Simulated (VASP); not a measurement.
Wanted: the native input for a VASP 6.6.1 run.

- Task: single point
- Functional: PBE
- Potentials or basis: VASP PAW PBE potentials, release 64 (Ni)
- Cutoff: 600 eV
- k mesh: 13 × 13 × 13
- Occupations: fermi-dirac, width 0.1 eV
- Spin: collinear spin, ferromagnetic start
- Starting moments: [2.0] μB
- Hubbard terms: Ni d U = 6.2 eV
- Dipole correction: no
- Further INCAR settings: ALGO = Normal; EDIFF = 1e-06; NBANDS = 15

The structure of Ni lies in POSCAR:

```
Ni
1.0
    0.0000000000      1.7693000000      1.7693000000
    1.7693000000      0.0000000000      1.7693000000
    1.7693000000      1.7693000000      0.0000000000
Ni
1
Direct
    0.0000000000      0.0000000000      0.0000000000
```

One way to write it, as run:

INCAR

```
ALGO = Normal
EDIFF = 1E-6
ENCUT = 600
GGA = PE
GGA_COMPAT = F
ISIF = 2
ISMEAR = -1
ISPIN = 2
LASPH = T
LCHARG = F
LDAU = T
LDAUJ = 0
LDAUL = 2
LDAUPRINT = 1
LDAUTYPE = 2
LDAUU = 6.2
LMAXMIX = 4
LORBIT = 11
LREAL = F
LWAVE = F
MAGMOM = 2
NBANDS = 15
NELM = 200
PREC = Accurate
SIGMA = 0.1
```

KPOINTS

```
k-points
0
Gamma
  13 13 13
```

Potentials or basis: VASP PAW PBE potentials, release 64 (Ni).

Launch:

```console
$ cat potpaw_PBE.64/Ni/POTCAR > POTCAR
$ mpirun -np 1 vasp_std > vasp.out
```

Results of the run:

The pressure is -10.4 GPa and the net moment is 0.82 μB per cell. The site moments are Ni +0.87 μB. The valence electrons inside the program's atomic spheres are Ni 9.42.

Caveat: the cell stands under tension; the U is typed as a test and isn't derived for this compound.

It took 35 s on 1 thread of Intel Xeon 8481C, on a shared host, peak memory 0.15 GiB.
